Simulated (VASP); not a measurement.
# Ti12H in VASP: single point with PBE

Aim: the single point of Ti12H with PBE.

Everything below comes from runs of VASP 6.6.1. Logs are shortened: lines on timing, memory, paths and dates and some standing lists are left out, and cuts for length are marked.

**1. The cell of the first run**

The cell holds a slab with vacuum, 13 atoms: a = 5.815 Å, b = 5.815 Å, c = 19.306 Å, α = 90.00°, β = 90.00°, γ = 90.00°.

**2. Single point, PBE**

INCAR

```
ALGO = Normal ; DIPOL = 0.5 0.5 0.318
EDIFF = 1E-6 ; ENCUT = 400
GGA = PE ; GGA_COMPAT = F
IDIPOL = 3 ; ISIF = 2
ISMEAR = 0 ; LASPH = T
LCHARG = T ; LDIPOL = T
LELF = T ; LREAL = F
LVACPOTAV = T ; LVHAR = T
LWAVE = F ; NBANDS = 84
NELM = 120 ; NELMDL = -8
PREC = Accurate ; SIGMA = 0.1
```

KPOINTS

```
k-points
0
Gamma
  5 5 1
```

POSCAR

```
Ti12H
1.0
    5.8150893848      0.0000000000      0.0000000000
    0.0000000000      5.8150893848      0.0000000000
    0.0000000000      0.0000000000     19.3059824399
Ti H
12 1
Direct
    0.2500000000      0.2500000000      0.2071896632
    0.2500000000      0.7500000000      0.2071896632
    0.7500000000      0.2500000000      0.2071896632
    0.7500000000      0.7500000000      0.2071896632
    0.0000000000      0.0000000000      0.3057583539
    0.0000000000      0.5000000000      0.3057583539
    0.5000000000      0.0000000000      0.3057583539
    0.5000000000      0.5000000000      0.3057583539
    0.2500000000      0.2500000000      0.4043297182
    0.2500000000      0.7500000000      0.4043297182
    0.7500000000      0.2500000000      0.4043297182
    0.7500000000      0.7500000000      0.4043297182
    0.4166666667      0.4166666667      0.4696404151
```

Potentials or basis: VASP PAW PBE potentials, release 64 (Ti_sv, H).

Command:

```console
cat potpaw_PBE.64/Ti_sv/POTCAR potpaw_PBE.64/H/POTCAR > POTCAR
mpirun -np 1 vasp_std > vasp.out
```

OUTCAR:

```text
EDIFF = 1E-6
   ENCUT = 400
   GGA = PE
   ISIF = 2
   ISMEAR = 0
   LASPH = T
   LREAL = F
   NELM = 120
   NELMDL = -8
   PREC = Accurate

 ion  position               nearest neighbor table
   1  0.250  0.250  0.207-   5 2.80   6 2.80   7 2.80   8 2.80   2 2.91   3 2.91   2 2.91   3 2.91

   2  0.250  0.750  0.207-   5 2.80   6 2.80   7 2.80   8 2.80   1 2.91   4 2.91   1 2.91   4 2.91

   3  0.750  0.250  0.207-   5 2.80   6 2.80   7 2.80   8 2.80   1 2.91   4 2.91   4 2.91   1 2.91
[... 15 lines left out ...]
  11  0.750  0.250  0.404-   5 2.80   6 2.80   7 2.80   8 2.80   9 2.91  12 2.91  12 2.91   9 2.91

  12  0.750  0.750  0.404-   5 2.80   6 2.80   7 2.80   8 2.80  10 2.91  11 2.91  11 2.91  10 2.91

  13  0.417  0.417  0.470-   9 1.86

  LATTYP: Found a simple tetragonal cell.
 ALAT       =     5.8150893848
 C/A-ratio  =     3.3199803412

  Lattice vectors:

 A1 = (   5.8150893848,   0.0000000000,   0.0000000000)
 A2 = (   0.0000000000,   5.8150893848,   0.0000000000)
 A3 = (   0.0000000000,   0.0000000000,  19.3059824399)

Analysis of symmetry for initial positions (statically):
=====================================================================
 Subroutine PRICEL returns:
 Original cell was already a primitive cell.

 Routine SETGRP: Setting up the symmetry group for a
 simple tetragonal supercell.

 Subroutine GETGRP returns: Found  2 space group operations
 (whereof  2 operations were pure point group operations)
 out of a pool of 16 trial point group operations.

The static configuration has the point symmetry C_1h.

Analysis of symmetry for dynamics (positions and initial velocities):
=====================================================================
 Subroutine PRICEL returns:
 Original cell was already a primitive cell.

 Routine SETGRP: Setting up the symmetry group for a
 simple tetragonal supercell.

 Subroutine GETGRP returns: Found  2 space group operations
 (whereof  2 operations were pure point group operations)
 out of a pool of 16 trial point group operations.

The dynamic configuration has the point symmetry C_1h.

 Subroutine INISYM returns: Found  2 space group operations
 (whereof  2 operations are pure point group operations),
 and found     1 'primitive' translations

----------------------------------------------------------------------------------------

[... 115 lines left out ...]
   IALGO  =     38    algorithm
   IMIX   =      4    mixing-type and parameters
     AMIX     =   0.40;   BMIX     =  1.00
     AMIX_MAG =   1.60;   BMIX_MAG =  1.00
  volume/ion in A,a.u.               =      50.22       338.89
  Fermi-wavevector in a.u.,A,eV,Ry     =   0.991431  1.873533 13.373655  0.982936
  Thomas-Fermi vector in A             =   2.123172
   LORBIT       =      0    0 simple, 1 ext, 2 COOP (PROOUT), +10 PAW based schemes
   GGA     = PE    functional components
   LHFCALC =     F    Hartree Fock is set to
   AEXX    =    0.0000 exact exchange contribution
   IVDW    =     0    specifies the selected vdW correction
   LEPSILON=     F    determine dielectric tensor
   LRPA    =     F    only Hartree local field effects (RPA)
 non-spin polarized calculation
 Gauss-broadening in eV      SIGMA  =   0.10
  energy-cutoff  :      400.00
  volume of cell :      652.84
 maximum number of plane-waves:     11891
 NGX is ok and might be reduce to    40

 dipolmoment           0.000000      0.000000     -0.034878 electrons x Angstroem

 number of electron     145.0000086 magnetization

 dipolmoment           0.000000      0.000000      0.044847 electrons x Angstroem

 Free energy of the ion-electron system (eV)
  ---------------------------------------------------
  ext. energy  EPLUGINS =         0.00000000
  ---------------------------------------------------
  free energy    TOTEN  =       -90.37168815 eV

  energy without entropy =      -90.23568535  energy(sigma->0) =      -90.30368675

 E-fermi :   0.1007     XC(G=0):  -4.7330

 val. band max:        0.0622214833   @ k =   0.4000   0.2000   0.0000
 cond. band min:       0.1172356281   @ k =   0.0000   0.0000   0.0000
 fundamental gap:      0.0550141448
 Fermi energy:         0.1007215258

 k-point     1 :       0.0000    0.0000    0.0000
  band No.  band energies     occupation
      1     -56.7274      2.00000
      2     -56.6870      2.00000
      3     -56.6828      2.00000
      4     -56.6627      2.00000
      5     -56.6379      2.00000
      6     -56.6377      2.00000
[... 772 lines left out ...]
     83       1.0065      0.00000
     84       1.0252      0.00000

------------------------ aborting loop because EDIFF is reached ----------------------------------------

  FORCE on cell =-STRESS in cart. coord.  units (eV):
  Direction    XX          YY          ZZ          XY          YZ          ZX
  --------------------------------------------------------------------------------------
  -------------------------------------------------------------------------------------
  Total       -6.9475609     -6.9475609     -0.4188456      0.5019840      0.5624429      0.5624443
  in kB      -17.0505443    -17.0505443     -1.0279212      1.2319576      1.3803343      1.3803379
  external PRESSURE =     -11.7096699 kB  Pullay stress =       0.0000000 kB

 VOLUME and BASIS-vectors are now :
 -----------------------------------------------------------------------------
  energy-cutoff  :      400.00
  volume of cell :      652.84
      direct lattice vectors                 reciprocal lattice vectors
     5.815089385  0.000000000  0.000000000     0.171966402  0.000000000  0.000000000
     0.000000000  5.815089385  0.000000000     0.000000000  0.171966402  0.000000000
     0.000000000  0.000000000 19.305982440     0.000000000  0.000000000  0.051797416

 POSITION                                       TOTAL-FORCE (eV/Angst)
 -----------------------------------------------------------------------------------
      1.45377      1.45377      4.00000        -0.005033     -0.005033      0.001584
      1.45377      4.36132      4.00000         0.000964      0.002985      0.024647
      4.36132      1.45377      4.00000         0.002985      0.000964      0.024647
      4.36132      4.36132      4.00000        -0.002164     -0.002164      0.051532
      0.00000      0.00000      5.90297        -0.016087     -0.016087     -0.176485
      0.00000      2.90754      5.90297        -0.045629      0.066924     -0.041386
      2.90754      0.00000      5.90297         0.066924     -0.045629     -0.041386
      2.90754      2.90754      5.90297         0.020016      0.020016     -0.366853
      1.45377      1.45377      7.80598        -0.082051     -0.082051     -0.086507
      1.45377      4.36132      7.80598         0.032409     -0.532964      0.303598
      4.36132      1.45377      7.80598        -0.532964      0.032409      0.303598
      4.36132      4.36132      7.80598         0.083796      0.083796     -0.004026
      2.42295      2.42295      9.06687         0.476833      0.476833      0.007038
 -----------------------------------------------------------------------------------
    total drift:                               -0.000084     -0.000084      0.001865

  FREE ENERGIE OF THE ION-ELECTRON SYSTEM (eV)
  ---------------------------------------------------
  free  energy   TOTEN  =       -90.3716881466 eV

  energy  without entropy=      -90.2356853465  energy(sigma->0) =      -90.30368675

 vacuum level on the upper side and lower side of the slab         4.167         3.927
```

OSZICAR:

```text
N       E                     dE             d eps       ncg     rms          rms(c)
DAV:   1     0.162276835907E+04    0.16228E+04   -0.71344E+04  1944   0.144E+03
DAV:   2     0.144377474967E+03   -0.14784E+04   -0.14470E+04  1608   0.505E+02
DAV:   3    -0.635516942479E+02   -0.20793E+03   -0.20242E+03  2432   0.164E+02
[... 30 lines left out ...]
DAV:  34    -0.903716632669E+02   -0.37881E-04   -0.47633E-06  1384   0.133E-02    0.223E-03
DAV:  35    -0.903716763568E+02   -0.13090E-04   -0.10173E-06  1136   0.559E-03    0.128E-03
DAV:  36    -0.903716859072E+02   -0.95504E-05   -0.10796E-06  1160   0.364E-03    0.216E-03
DAV:  37    -0.903716878684E+02   -0.19612E-05   -0.42622E-07  1104   0.507E-03    0.836E-04
DAV:  38    -0.903716881466E+02   -0.27813E-06   -0.15293E-07  1032   0.175E-03
   1 F= -.90371688E+02 E0= -.90303687E+02  d E =-.136003E+00
```

Wall time 11 min (1 thread of Intel Xeon 6975P-C (Granite Rapids), shared host); peak memory 0.58 GiB.

Results:

- Free energy: -90.3717 eV
- Largest force: 0.674 eV/Å
- Band gap on the k mesh: zero (an odd number of electrons rules out a gap without spin polarisation)

Forces on the atoms (eV/Å):
```
Ti  -0.005 -0.005  0.002
Ti   0.001  0.003  0.025
Ti   0.003  0.001  0.025
Ti  -0.002 -0.002  0.052
Ti  -0.016 -0.016 -0.176
Ti  -0.046  0.067 -0.041
Ti   0.067 -0.046 -0.041
Ti   0.020  0.020 -0.367
Ti  -0.082 -0.082 -0.087
Ti   0.032 -0.533  0.304
Ti  -0.533  0.032  0.304
Ti   0.084  0.084 -0.004
H    0.477  0.477  0.007
```

Levels at points of the mesh, in eV from the Fermi level:
```tsv
k point	band 69	band 70	band 71	band 72	band 73	band 74	band 75	band 76
(0.00, 0.00, 0.00)	-0.15	-0.05	-0.05	0.02	0.02	0.07	0.65	0.76
```

The gap in the log of VASP goes by the Fermi energy; the results here count the filled bands.